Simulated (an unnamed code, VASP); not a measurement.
# Zn: VASP beside the unnamed code

```
Zn
1.0
     4.39112    0.00000    0.00000
    -2.19556    3.80282    0.00000
     0.00000    0.00000    2.72250
Zn
3
Direct
  0.00000 0.00000 0.00000
  0.33333 0.66667 0.50000
  0.66667 0.33333 0.50000
```

Alike in both runs: task relaxation of cell and atoms; functional PBE; k mesh 9 × 9 × 12; occupations fermi-dirac, width 0.1 eV; no spin polarisation.

|  | VASP | unnamed code |
| --- | --- | --- |
| version | VASP 6.6.1 | unnamed code |
| potentials or method | VASP PAW PBE potentials, release 64 (Zn) | PAW with the unnamed code's default frozen-core files, scalar-relativistic |
| plane-wave cutoff (eV) | 600 | 420 |
| valence electrons in the cell | 36 | 36 |

The unnamed code gave:

* relaxed volume (Å³/atom): 15.63
* relaxed length of the cell vector where the two differ most in proportion (Å): 2.794

Q: Estimate VASP's values.

A: Relaxed volume (Å³/atom): 15.66; relaxed length of the cell vector where the two differ most in proportion (Å): 2.796.

Time and hardware:

- unnamed code: 24 s of wall time on 1 thread of an Intel Xeon Platinum 8488C (Sapphire Rapids), started by `dft run input.yaml --threads 1 --pin off --max-ram 3072MiB --backend cpu --events-out ev --progress --plain --runs-dir out`.

Each run was timed once on a host shared with other jobs, which can slow it. The unnamed code's time covers its whole relaxation, of 8 steps. The unnamed code was a development build. These times show the scale of the cost.
